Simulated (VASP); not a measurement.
A run of VASP 6.6.1 is set up as follows.

The input INCAR:

```
SYSTEM = Rb
  PREC = Accurate
  ENCUT = 520
  EDIFF = 1E-6
  ISMEAR = -1
  SIGMA = 0.1
  LREAL = .False.
  LASPH = .True.
  NELM = 100
  ALGO = Normal
  ISIF = 2
  LWAVE = .False.
  LCHARG = .True.
  GGA = B5
  ALDAX = 1.0
  AGGAX = 1.0
  AGGAC = 1.0
  ALDAC = 0.0
  LELF = .True.
  LVHAR = .True.
  NBANDS = 20
```

The input KPOINTS:

```
regular mesh
0
Gamma
  6 6 9
  0 0 0
```

Contents of POSCAR:

```
Rb
1.0
    8.3280823804      0.0000000000      0.0000000000
   -4.1640411902      7.2123309062      0.0000000000
    0.0000000000      0.0000000000      5.0043604826
Rb
3
Direct
    1.0000000000      0.0000000000      1.0000000000
    0.3333333333      0.6666666667      0.5000000000
    0.6666666667      0.3333333333      0.5000000000
```

Potentials or basis: VASP PAW PBE potentials, release 64 (Rb_sv).

Command:

```bash
$ cat potpaw_PBE.64/Rb_sv/POTCAR > POTCAR
$ mpirun -np 1 vasp_std > vasp.out
```

What does it give for the band gap on the k mesh?

Zero (an odd number of electrons rules out a gap without spin polarisation).

Estimate the pressure.

-0.1 GPa.

Caveat: the PAW data sets were made with another functional, which shifts forces and pressure a little.

Cost: the BLYP single point behind this (3 atoms in its input) needed 3 min of wall time on one MPI rank of Intel Xeon Platinum 8488C (Sapphire Rapids). The host was shared, so the time is rough.
